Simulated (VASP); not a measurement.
ZrB2:

```
CELL_PARAMETERS angstrom
3.17000 0.00000 0.00000
-1.58500 2.74530 0.00000
0.00000 0.00000 3.53300
ATOMIC_POSITIONS crystal
Zr 0.00000 0.00000 0.00000
B 0.33333 0.66667 0.50000
B 0.66667 0.33333 0.50000
```

Base run:

```yaml
Program: VASP 6.6.1
Functional: PBEsol
Potentials_or_basis: VASP PAW PBE potentials, release 64 (Zr_sv, B)
Cutoff: 500 eV
k_mesh: 12 × 12 × 9
Occupations: methfessel-paxton, width 0.05 eV
Spin: no spin polarisation
```

Its results: band gap on the k mesh zero (bands 9 and 10 overlap by 1.29 eV); pressure -3.8 GPa.

The run is repeated on the same cell with these changes: functional from PBEsol to RPBE. What comes out?

Band gap on the k mesh zero (bands 9 and 10 overlap by 1.30 eV); pressure 4.4 GPa.

RPBE binds less tightly than PBEsol, so the same cell stands under more pressure.

Caveats: the PAW data sets were made with another functional, which shifts forces and pressure a little; the cell stands under tension (at least some runs); the cell stands under pressure (at least some runs).

Wall times with 3 atoms in the input: RPBE single point, 34 s; PBEsol single point, 40 s. They ran on one MPI rank of Intel Xeon 8481C. Launch command: `mpirun -np 1 vasp_std > vasp.out`. Each time covers all that its run computed. The hosts were shared, so the times are rough.
